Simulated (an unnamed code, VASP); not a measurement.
**Si2Mo in VASP and in the unnamed code**

```xyz
9
Lattice="4.5855 0.0000 0.0000 -2.2927 3.9711 0.0000 0.0000 0.0000 6.5798" Properties=species:S:1:pos:R:3 pbc="T T T"
Mo    1.1464    1.9856    5.4831
Mo   -1.1464    1.9856    1.0966
Mo    2.2927    0.0000    3.2899
Si    0.0000    1.3015    3.2899
Si    1.1656    3.3204    1.0966
Si    3.4583    0.6508    5.4831
Si    2.2927    2.6696    3.2899
Si    1.1272    0.6508    1.0966
Si   -1.1656    3.3204    5.4831
```

Alike in both runs: task relaxation of cell and atoms; functional PBEsol; k mesh 7 × 7 × 4; occupations fermi-dirac, width 0.05 eV; no spin polarisation; Hubbard terms Mo d U = 3.0 eV.

```csv
,VASP,unnamed code
version,VASP 6.6.1,unnamed code
potentials or method,"VASP PAW PBE potentials, release 64 (Mo_sv, Si)",unnamed-code PAW
plane-wave cutoff (eV),500,420
valence electrons in the cell,66,66
```

```tsv
	VASP	unnamed code	unnamed code less VASP
gap on the k mesh at the Fermi level, each at its own relaxed structure (eV)	0.49	0.52	+0.033
relaxed volume (Å³/atom)	13.35	13.17	-0.178
relaxed length of the cell vector where the two differ most in proportion (Å)	4.592	4.570	-0.0225
```

VASP's potentials were made for PBE, not for PBEsol. The programs project onto different local orbitals, so the same U acts differently, and such runs can settle in different states.

Noted on the unnamed code's run: odd divisions of the mesh miss points on the zone boundary, where band edges often lie, so the gap on the mesh can be too wide; the plane-wave basis is chosen anew once the cell has moved, so the energies of steps on either side of that aren't comparable.

Time and hardware:

- unnamed code: 12 s of wall time on 4 threads of an AMD EPYC 7R43 (Zen 3), started by `dft run input.yaml --threads 4 --pin off --max-ram 11264MiB --backend cpu --events-out ev --progress --plain --runs-dir out`.

Each run was timed once on a host shared with other jobs, which can slow it. The unnamed code's time covers its whole relaxation, of 4 steps. The unnamed code was a development build. These times show the scale of the cost.
